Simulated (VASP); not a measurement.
# Sn2GeO3 in VASP: notebook

The runs below take Sn2GeO3 through single point, with PBE.

Program: VASP 6.6.1. These are calculated values, not measurements. Logs are shortened: lines on timing, memory, paths and dates and some standing lists are left out, and cuts for length are marked.

### 1 The cell of the first run

The structure is monoclinic, space group Pm (No. 6). Conventional cell: a = 4.150 Å, b = 3.516 Å, c = 14.910 Å, α = 90.00°, β = 91.21°, γ = 90.00°. Within 2.9 Å of Sn (site symmetry m) lie 4 O at 2.18 to 2.43 Å. Within 2.9 Å of Sn (site symmetry m) lie 4 O at 2.18 to 2.43 Å. Within 2.9 Å of Sn (site symmetry m) lie 4 O at 2.20 to 2.31 Å. Sn (site symmetry m) has 4 O at 2.20 to 2.30 Å within 2.9 Å. Within 2.6 Å of Ge (site symmetry m) lie 4 O at 1.93 to 2.59 Å. Within 2.6 Å of Ge (site symmetry m) lie 4 O at 1.93 to 2.59 Å. Within 2.8 Å of O (site symmetry m) lie 2 Ge at 2.09 Å and 2 Sn at 2.25 to 2.43 Å and 4 O at 2.66 to 2.80 Å. Within 2.8 Å of O (site symmetry m) lie 2 Ge at 2.09 Å and 2 Sn at 2.25 to 2.43 Å and 4 O at 2.66 to 2.80 Å.

### 2 Single point, PBE

INCAR

```
PREC = Accurate
ENCUT = 520
EDIFF = 1E-6
ISMEAR = 0
SIGMA = 0.1
LREAL = False
LASPH = True
NELM = 80
ALGO = Normal
ISIF = 2
LWAVE = False
LCHARG = False
GGA = PE
NBANDS = 72
```

KPOINTS

```
Automatic mesh
0
Gamma
  4 4 1
```

POSCAR

```
Sn2GeO3
1.0
    0.0000000000     -3.5157771000      0.0000000000
   -4.1504001000      0.0000000000      0.0000000000
    0.3149959000      0.0000000000    -14.9064525000
Sn Ge O
4 2 6
Direct
    0.0000000000      0.0005290000      0.9228370000
    0.0000000000      0.0106470000      0.5968280000
    0.0000000000      0.9867250000      0.2503750000
    0.5000000000      0.4991190000      0.4067920000
    0.5000000000      0.5609600000      0.7421110000
    0.5000000000      0.5511240000      0.0682030000
    0.0000000000      0.4818480000      0.9948080000
    0.0000000000      0.4913570000      0.6687540000
    0.0000000000      0.4926690000      0.3185280000
    0.5000000000      0.9607590000      0.0086500000
    0.5000000000      0.9701280000      0.6824980000
    0.5000000000      0.9941340000      0.3396160000
```

Potentials or basis: VASP PAW PBE potentials, release 64 (Sn_d, Ge_d, O).

Command:

```console
cat potpaw_PBE.64/Sn_d/POTCAR potpaw_PBE.64/Ge_d/POTCAR potpaw_PBE.64/O/POTCAR > POTCAR
mpirun -np 1 vasp_std > vasp.out
```

OUTCAR:

```text
PREC = Accurate
   ENCUT = 520
   EDIFF = 1E-6
   ISMEAR = 0
   LREAL = False
   LASPH = True
   NELM = 80
   ISIF = 2
   GGA = PE

 ion  position               nearest neighbor table
   1  0.000  0.001  0.923-  10 2.18  10 2.18   7 2.25   7 2.43
   2  0.000  0.011  0.597-  11 2.18  11 2.18   8 2.25   8 2.43
   3  0.000  0.987  0.250-  12 2.20  12 2.20   9 2.31   9 2.31   4 3.58   4 3.58   4 3.58   4 3.58

   4  0.500  0.499  0.407-   9 2.20   9 2.20  12 2.30  12 2.30   3 3.58   3 3.58   3 3.58   3 3.58

   5  0.500  0.561  0.742-  11 1.93   8 2.09   8 2.09
   6  0.500  0.551  0.068-  10 1.93   7 2.09   7 2.09
   7  0.000  0.482  0.995-   6 2.09   6 2.09   1 2.25   1 2.43
   8  0.000  0.491  0.669-   5 2.09   5 2.09   2 2.25   2 2.43
   9  0.000  0.493  0.319-   4 2.20   4 2.20   3 2.31   3 2.31
  10  0.500  0.961  0.009-   6 1.93   1 2.18   1 2.18
  11  0.500  0.970  0.682-   5 1.93   2 2.18   2 2.18
  12  0.500  0.994  0.340-   3 2.20   3 2.20   4 2.30   4 2.30

  LATTYP: Found a simple monoclinic cell.
 ALAT       =     4.1504001000
 B/A-ratio  =     0.8470935368
 C/A-ratio  =     3.5923718050
 COS(beta)  =    -0.0211267969

  Lattice vectors:

 A1 = (  -4.1504001000,   0.0000000000,   0.0000000000)
 A2 = (   0.0000000000,   3.5157771000,   0.0000000000)
 A3 = (   0.3149959000,   0.0000000000, -14.9064525000)

Analysis of symmetry for initial positions (statically):
=====================================================================
 Subroutine PRICEL returns:
 Original cell was already a primitive cell.

 Routine SETGRP: Setting up the symmetry group for a
 simple monoclinic supercell.

 Subroutine GETGRP returns: Found  2 space group operations
 (whereof  2 operations were pure point group operations)
 out of a pool of  4 trial point group operations.

The static configuration has the point symmetry C_1h.

Analysis of symmetry for dynamics (positions and initial velocities):
=====================================================================
 Subroutine PRICEL returns:
 Original cell was already a primitive cell.

 Routine SETGRP: Setting up the symmetry group for a
 simple monoclinic supercell.

 Subroutine GETGRP returns: Found  2 space group operations
 (whereof  2 operations were pure point group operations)
 out of a pool of  4 trial point group operations.

The dynamic configuration has the point symmetry C_1h.

 Subroutine INISYM returns: Found  2 space group operations
 (whereof  2 operations are pure point group operations),
 and found     1 'primitive' translations

----------------------------------------------------------------------------------------

                                     Primitive cell

  volume of cell :     217.5132

  direct lattice vectors                    reciprocal lattice vectors
     0.000000000 -3.515777100  0.000000000     0.000000000 -0.284432139  0.000000000
    -4.150400100  0.000000000  0.000000000    -0.240940626  0.000000000 -0.005091440
     0.314995900  0.000000000-14.906452500     0.000000000  0.000000000 -0.067085043

  length of vectors
     3.515777100  4.150400100 14.909780299     0.284432139  0.240994415  0.067085043

  position of ions in fractional coordinates (direct lattice)
     0.000000000  0.000529000  0.922837000
     0.000000000  0.010647000  0.596828000
     0.000000000  0.986725000  0.250375000
     0.500000000  0.499119000  0.406792000
     0.500000000  0.560960000  0.742111000
     0.500000000  0.551124000  0.068203000
     0.000000000  0.481848000  0.994808000
     0.000000000  0.491357000  0.668754000
     0.000000000  0.492669000  0.318528000
     0.500000000  0.960759000  0.008650000
     0.500000000  0.970128000  0.682498000
     0.500000000  0.994134000  0.339616000

  ion indices of the primitive-cell ions
   primitive index   ion index
                 1           1
                 2           2
                 3           3
                 4           4
                 5           5
                 6           6
                 7           7
                 8           8
                 9           9
                10          10
                11          11
                12          12

----------------------------------------------------------------------------------------

 KPOINTS: Automatic mesh

Automatic generation of k-mesh.
 Grid dimensions read from file:
 generate k-points for:    4    4    1

 Generating k-lattice:

  Cartesian coordinates                     Fractional coordinates (reciprocal lattice)
     0.000000000 -0.071108035  0.000000000     0.250000000  0.000000000  0.000000000
    -0.060235157  0.000000000 -0.001272860     0.000000000  0.250000000  0.000000000
     0.000000000  0.000000000 -0.067085043     0.000000000  0.000000000  1.000000000

  Length of vectors
     0.071108035  0.060248604  0.067085043

  Shift w.r.t. Gamma in fractional coordinates (k-lattice)
     0.000000000  0.000000000  0.000000000

 Subroutine IBZKPT returns following result:
 ===========================================

 Found      9 irreducible k-points:

 Following reciprocal coordinates:
            Coordinates               Weight
  0.000000  0.000000  0.000000      1.000000
  0.250000  0.000000  0.000000      2.000000
  0.500000  0.000000  0.000000      1.000000
  0.000000  0.250000 -0.000000      2.000000
  0.250000  0.250000 -0.000000      4.000000
  0.500000  0.250000 -0.000000      2.000000
  0.000000  0.500000 -0.000000      1.000000
  0.250000  0.500000 -0.000000      2.000000
  0.500000  0.500000 -0.000000      1.000000
   k-points           NKPTS =      9   k-points in BZ     NKDIM =      9   number of bands    NBANDS=     72
   number of dos      NEDOS =    301   number of ions     NIONS =     12
   total plane-waves  NPLWV = 100352
   dimension x,y,z NGX =    28 NGY =   32 NGZ =  112
   dimension x,y,z NGXF=    56 NGYF=   64 NGZF=  224
   ions per type =               4   2   6
   NGX,Y,Z   is equivalent  to a cutoff of  13.24, 12.82, 12.49 a.u.
   NGXF,Y,Z  is equivalent  to a cutoff of  26.48, 25.64, 24.98 a.u.
 SYSTEM =  unknown system
   PREC   = accura    normal or accurate (medium, high low for compatibility)
   ISTART =      0    job   : 0-new  1-cont  2-samecut
   ICHARG =      2    charge: 1-file 2-atom 10-const
   ISPIN  =      1    spin polarized calculation?
   LNONCOLLINEAR =      F non collinear calculations
   LSORBIT =      F    spin-orbit coupling
   LASPH  =      T    aspherical Exc in radial PAW
   ENCUT  =  520.0 eV  38.22 Ry    6.18 a.u.   6.54  7.72 27.72*2*pi/ulx,y,z
   NELM   =     80;   NELMIN=  2; NELMDL= -5     # of ELM steps
   EDIFF  = 0.1E-05   stopping-criterion for ELM
   LREAL  =      F    real-space projection
   EDIFFG = 0.1E-04   stopping-criterion for IOM
   NSW    =      0    number of steps for IOM
   IBRION =     -1    ionic relax: 0-MD 1-quasi-New 2-CG
   NFREE  =      0    steps in history (QN), initial steepest desc. (CG)
   ISIF   =      2    stress and relaxation
   ISYM   =      2    0-nonsym 1-usesym 2-fastsym
   POTIM  = 0.5000    time-step for ionic-motion
   TEBEG  =    0.0;   TEEND  =   0.0 temperature during run
   PSTRESS=    0.0 pullay stress
   NELECT =     120.0000    total number of electrons
   NUPDOWN=      -1.0000    fix difference up-down
   EMIN   =  10.00;   EMAX   =-10.00  energy-range for DOS
   EFERMI =   0.00;   METHOD = LEGACY
   ISMEAR =     0;   SIGMA  =   0.10  broadening in eV -4-tet -1-fermi 0-gaus
   EFERMI_NEDOS =   21; number of points for ismear=-14 and -15
   IALGO  =     38    algorithm
   IMIX   =      4    mixing-type and parameters
     AMIX     =   0.40;   BMIX     =  1.00
     AMIX_MAG =   1.60;   BMIX_MAG =  1.00
  volume/ion in A,a.u.               =      18.13       122.32
  Fermi-wavevector in a.u.,A,eV,Ry     =   1.342683  2.537302 24.528539  1.802797
  Thomas-Fermi vector in A             =   2.470817
   LORBIT       =      0    0 simple, 1 ext, 2 COOP (PROOUT), +10 PAW based schemes
   GGA     = PE    functional components
   LHFCALC =     F    Hartree Fock is set to
   AEXX    =    0.0000 exact exchange contribution
   IVDW    =     0    specifies the selected vdW correction
   LEPSILON=     F    determine dielectric tensor
   LRPA    =     F    only Hartree local field effects (RPA)
 non-spin polarized calculation
 Gauss-broadening in eV      SIGMA  =   0.10
  energy-cutoff  :      520.00
  volume of cell :      217.51
 maximum number of plane-waves:      5886
 NGX is ok and might be reduce to    28
   NGX = 13   NGY = 15   NGZ = 55

 number of electron     119.9999991 magnetization

 Free energy of the ion-electron system (eV)
  ---------------------------------------------------
  ext. energy  EPLUGINS =         0.00000000
  ---------------------------------------------------
  free energy    TOTEN  =       -68.54282522 eV

  energy without entropy =      -68.54282522  energy(sigma->0) =      -68.54282522

 E-fermi :   5.6787     XC(G=0):  -9.8137

 val. band max:        5.2022830978   @ k =   0.2500   0.0000   0.0000
 cond. band min:       6.1067672164   @ k =   0.5000   0.5000  -0.0000
 fundamental gap:      0.9044841185
 Fermi energy:         5.6787392566

 k-point     1 :       0.0000    0.0000    0.0000
  band No.  band energies     occupation
      1     -19.3776      2.00000
      2     -19.3353      2.00000
      3     -19.3254      2.00000
      4     -19.3205      2.00000
      5     -19.2830      2.00000
      6     -19.2681      2.00000
[... 64 lines left out ...]
     71      10.3241      0.00000
     72      10.3725      0.00000
[... 598 lines left out ...]
     71      10.2847      0.00000
     72      10.4680      0.00000

------------------------ aborting loop because EDIFF is reached ----------------------------------------

  FORCE on cell =-STRESS in cart. coord.  units (eV):
  Direction    XX          YY          ZZ          XY          YZ          ZX
  --------------------------------------------------------------------------------------
  -------------------------------------------------------------------------------------
  Total        0.2194843      0.1748020      0.3156960      0.0000000      0.0000000     -0.0503028
  in kB        1.6166961      1.2875713      2.3253804      0.0000000      0.0000000     -0.3705245
  external PRESSURE =       1.7432160 kB  Pullay stress =       0.0000000 kB

 VOLUME and BASIS-vectors are now :
 -----------------------------------------------------------------------------
  energy-cutoff  :      520.00
  volume of cell :      217.51
      direct lattice vectors                 reciprocal lattice vectors
     0.000000000 -3.515777100  0.000000000     0.000000000 -0.284432139  0.000000000
    -4.150400100  0.000000000  0.000000000    -0.240940626  0.000000000 -0.005091440
     0.314995900  0.000000000-14.906452500     0.000000000  0.000000000 -0.067085043

 POSITION                                       TOTAL-FORCE (eV/Angst)
 -----------------------------------------------------------------------------------
      0.28849      0.00000    -13.75623        -0.001274      0.000000      0.075947
      0.14381      0.00000     -8.89659        -0.002113      0.000000      0.070010
     -4.01644      0.00000     -3.73220         0.000889      0.000000      0.076557
     -1.94341     -1.75789     -6.06383        -0.001084      0.000000     -0.071082
     -2.09445     -1.75789    -11.06224         0.011984      0.000000     -0.060345
     -2.26590     -1.75789     -1.01666         0.014430      0.000000     -0.057546
     -1.68650      0.00000    -14.82906        -0.007281      0.000000      0.009762
     -1.82867      0.00000     -9.96875        -0.008300      0.000000      0.012181
     -1.94444      0.00000     -4.74812         0.000271      0.000000      0.021335
     -3.98481     -1.75789     -0.12894        -0.004790      0.000000     -0.026569
     -3.81144     -1.75789    -10.17362        -0.003182      0.000000     -0.026611
     -4.01908     -1.75789     -5.06247         0.000450      0.000000     -0.023640
 -----------------------------------------------------------------------------------
    total drift:                                0.000063     -0.000000     -0.001795

  FREE ENERGIE OF THE ION-ELECTRON SYSTEM (eV)
  ---------------------------------------------------
  free  energy   TOTEN  =       -68.5428252171 eV

  energy  without entropy=      -68.5428252171  energy(sigma->0) =      -68.54282522
```

Wall time 2.1 min (1 thread of Intel Xeon Platinum 8488C (Sapphire Rapids), shared host); peak memory 0.36 GiB.

Results:

```yaml
Free_energy: -68.5428 eV
Pressure: 0.2 GPa
Largest_force: 0.077 eV/Å
Band_gap_on_the_k_mesh: 0.90 eV (least direct gap 1.74 eV)
```

Forces in eV/Å, atoms in the order of the input:
```
Sn  -0.001  0.000  0.076
Sn  -0.002  0.000  0.070
Sn   0.001  0.000  0.077
Sn  -0.001  0.000 -0.071
Ge   0.012  0.000 -0.060
Ge   0.014  0.000 -0.058
O   -0.007  0.000  0.010
O   -0.008  0.000  0.012
O    0.000  0.000  0.021
O   -0.005  0.000 -0.027
O   -0.003  0.000 -0.027
O    0.000  0.000 -0.024
```

Stress tensor (GPa, compression positive):
```
 0.16  0.00 -0.04
 0.00  0.13  0.00
-0.04  0.00  0.23
```

Caveat: the k points lie up to 0.45 Å⁻¹ apart; spin-orbit coupling is left out, which moves the levels of the heavy elements.

### 3 Single point, PBE

This run uses another cell than the first one, of 18.28 Å³/atom.

INCAR

```
SYSTEM = Sn2GeO3
PREC     = Accurate       ! precision mode
ENCUT    = 520            ! plane-wave cutoff, eV
EDIFF    = 1E-6           ! SCF threshold, eV
ISMEAR   = 0              ! smearing method
SIGMA    = 0.1            ! smearing width, eV
LREAL    = .False.        ! projectors in reciprocal space
LASPH    = .True.         ! aspherical terms in the spheres
NELM     = 60             ! most SCF steps
ALGO     = Normal         ! electronic algorithm
ISIF     = 2              ! what is computed and relaxed
LWAVE    = .False.        ! write WAVECAR
LCHARG   = .True.         ! write CHGCAR
GGA      = PE             ! functional
LELF     = .True.         ! ELF
LVHAR    = .True.       
NBANDS   = 72             ! bands
```

KPOINTS

```
Automatic mesh
0
Gamma
  4 4 1
  0 0 0
```

POSCAR

```
Sn2GeO3
1.0
    0.0007147908     -3.4890460018     -0.0068580836
   -4.1875212935      0.0005114471      0.0020074083
    0.3247348950     -0.0275584805    -15.0116419354
Sn Ge O
4 2 6
Direct
    0.0006892719      0.0024304189      0.9230133682
    0.0010876258      0.0128366006      0.5978455823
    0.0016886050      0.9869057321      0.2510699128
    0.4992427610      0.5003652757      0.4059396647
    0.4988935754      0.5620711276      0.7419498731
    0.4984749633      0.5519960118      0.0672938165
   -0.0001512519      0.4798247053      0.9938858864
    0.0000255037      0.4890626143      0.6686049380
    0.0008957756      0.4934483622      0.3175720566
    0.4992876754      0.9582124340      0.0088326782
    0.4996290801      0.9675572473      0.6835104484
    0.5002364147      0.9952884704      0.3404817749
```

Potentials or basis: VASP PAW PBE potentials, release 64 (Sn_d, Ge_d, O).

Command:

```console
cat potpaw_PBE.64/Sn_d/POTCAR potpaw_PBE.64/Ge_d/POTCAR potpaw_PBE.64/O/POTCAR > POTCAR
mpirun -np 1 vasp_std > vasp.out
```

Run time: 2.3 min. Hardware: 1 thread of Intel Xeon Platinum 8488C (Sapphire Rapids), shared host; peak memory 0.36 GiB.

Results (log left out):

| Property | Result |
| --- | --- |
| Free energy | -68.5434 eV |
| Pressure | 0.2 GPa |
| Largest force | 0.093 eV/Å |
| Band gap on the k mesh | 0.94 eV (least direct gap 1.80 eV) |

Forces on the atoms (eV/Å):
```
Sn  -0.001  0.000  0.070
Sn   0.000  0.002  0.086
Sn  -0.005  0.000  0.093
Sn   0.003 -0.005 -0.088
Ge   0.020  0.002 -0.079
Ge   0.010  0.001 -0.062
O    0.001  0.001  0.016
O   -0.011 -0.001  0.016
O   -0.004  0.004  0.025
O   -0.010 -0.002 -0.027
O   -0.012 -0.002 -0.021
O    0.008  0.001 -0.030
```

Stress tensor (GPa, compression positive):
```
 0.08  0.02 -0.04
 0.02  0.19 -0.05
-0.04 -0.05  0.20
```

Levels at points of the mesh, in eV from the valence-band top:
| k point | band 57 | band 58 | band 59 | band 60 | band 61 | band 62 | band 63 | band 64 |
| --- | --- | --- | --- | --- | --- | --- | --- | --- |
| (0.00, 0.00, 0.00) | -2.29 | -1.04 | -0.85 | -0.22 | 1.57 | 1.93 | 2.46 | 2.98 |
| (0.50, 0.00, 0.00) | -1.47 | -1.38 | -1.32 | -1.24 | 2.23 | 2.40 | 2.54 | 2.59 |
| (0.00, 0.50, 0.00) | -1.82 | -1.68 | -1.48 | -1.28 | 2.34 | 2.48 | 2.78 | 3.15 |
| (0.50, 0.50, 0.00) | -1.80 | -1.63 | -1.44 | -1.26 | 0.94 | 1.03 | 2.01 | 2.02 |

Caveat: the k points lie up to 0.45 Å⁻¹ apart; spin-orbit coupling is left out, which moves the levels of the heavy elements. A k mesh can miss the band edges.
